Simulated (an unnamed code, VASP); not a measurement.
# CO2: VASP beside the unnamed code

```
O C
1.0
     5.43132    0.00000    0.00000
     0.00000    5.43132    0.00000
     0.00000    0.00000   26.23578
O C
2 1
Direct
  0.75000 0.75000 0.73470
  0.75000 0.75000 0.64545
  0.75000 0.75000 0.69010
```

Alike in both runs: task single point; functional PBE; dispersion D3(BJ); k mesh 4 × 4 × 1; occupations gaussian, width 0.1 eV; no spin polarisation.

|  | VASP | unnamed code |
| --- | --- | --- |
| version | VASP 6.6.1 | unnamed code |
| potentials or method | VASP PAW PBE potentials, release 64 (O, C) | scalar-relativistic, plane waves, PAW |
| plane-wave cutoff (eV) | 520 | 420 |
| valence electrons in the cell | 16 | 16 |

```tsv
	VASP	unnamed code	unnamed code less VASP
gap on the k mesh at the Fermi level (eV)	7.24	7.25	+0.003
rms of the force components (eV/Å)	0.297	0.039	-0.2579
```

One of these differences is far larger than is usual between the two programs; its cause wasn't traced.

Noted on VASP's run: the standard files for N, O and F lose accuracy on very short bonds.

Cost of the runs:

- unnamed code: 1.1 s of wall time on 4 threads of an Intel Xeon 6975P-C (Granite Rapids), started by `dft run input.yaml --threads 4 --pin off --max-ram 10240MiB --backend cpu --events-out ev --progress --plain --runs-dir out`.

Each time is that of a single run on a shared host, so it is rough. A time includes anything else that the run computed. The unnamed code was a development build. These times show the scale of the cost.
